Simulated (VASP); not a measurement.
Input of a VASP 6.6.1 run:

The input INCAR:

```
SYSTEM = Sn8HO16
PREC = Accurate
ENCUT = 520
EDIFF = 1E-6
ISMEAR = -1
SIGMA = 0.01
LREAL = .FALSE.
LASPH = .TRUE.
NELM = 200
ALGO = Normal
ISIF = 2
LWAVE = .FALSE.
LCHARG = .FALSE.
ISPIN = 2
MAGMOM = 0.03 0.03 0.03 0.02 0.02 0.03 0.03 0.03 0.03 0.02 0.02 0.02 0.03 0.02 0.01 0.02 0.02 0.02 0.02 0.02 0.02 0.02 0.03 0.02 0
LORBIT = 11
NUPDOWN = 1.0
GGA = PE
NBANDS = 126
GGA_COMPAT = .FALSE.
```

File KPOINTS:

```
regular mesh
0
G
  1 1 1
  0 0 0
```

Contents of POSCAR:

```
Sn8HO16
1.0
    4.8274600300      4.8274600300      0.0000000000
   -4.8274600300      4.8274600300      0.0000000000
    0.0000000000      0.0000000000      6.4759066800
Sn O H
8 16 1
Direct
   -0.0086767161      0.5238294019      0.2452572402
    0.5103283061     -0.0072185994      0.2452754616
    0.0071278684     -0.0025210980     -0.0129251399
    0.4948436621      0.4994955909     -0.0061142018
   -0.0047232913      0.4986124142      0.7452573421
    0.5075447512      0.0005004702      0.7452766444
    0.0071368794     -0.0025417093      0.5034888798
    0.4948575411      0.4995113341      0.4966587937
   -0.0196751500      0.8243803108      0.2452756160
    0.4518227984      0.2999070921      0.2452842634
    0.0583238387      0.2087381343      0.2452706746
    0.5259595075      0.6888161641      0.2452668141
    0.3119686110     -0.0209470403     -0.0047908349
    0.8023408741      0.4767847866     -0.0008835828
    0.1883260544      0.5265623090     -0.0044693356
    0.7030396894      0.0260662956     -0.0022903357
   -0.0225665255      0.8030326457      0.7452923951
    0.4799532229      0.3058722373      0.7452630556
    0.0222911219      0.1938477987      0.7452701588
    0.5234279485      0.6946432449      0.7452801960
    0.3119676788     -0.0209113073      0.4953405227
    0.8023507136      0.4767647967      0.4914068651
    0.1883323724      0.5266521078      0.4949910736
    0.7030404144      0.0260040475      0.4928483620
    0.2053527101      0.2315983961      0.2452868885
```

Potentials or basis: VASP PAW PBE potentials, release 64 (Sn_d, O, H).

The run is started by

```console
$ cat potpaw_PBE.64/Sn_d/POTCAR potpaw_PBE.64/O/POTCAR potpaw_PBE.64/H/POTCAR > POTCAR
$ mpirun -np 1 vasp_gam > vasp.out
```

(1) What does it give for the pressure?

(2) What does it give for the largest force?

## Answers

(1) 5.4 GPa.

(2) 0.091 eV/Å.

Caveat: the k points lie up to 0.97 Å⁻¹ apart, too coarse for converged energies, forces and pressures; the total moment is fixed, so each spin has its own Fermi level and the state may be an excited one.

The PBE single point behind this (25 atoms in its input) took 1.9 min on one MPI rank of Intel Xeon 8481C. The host was shared, so the time is rough.
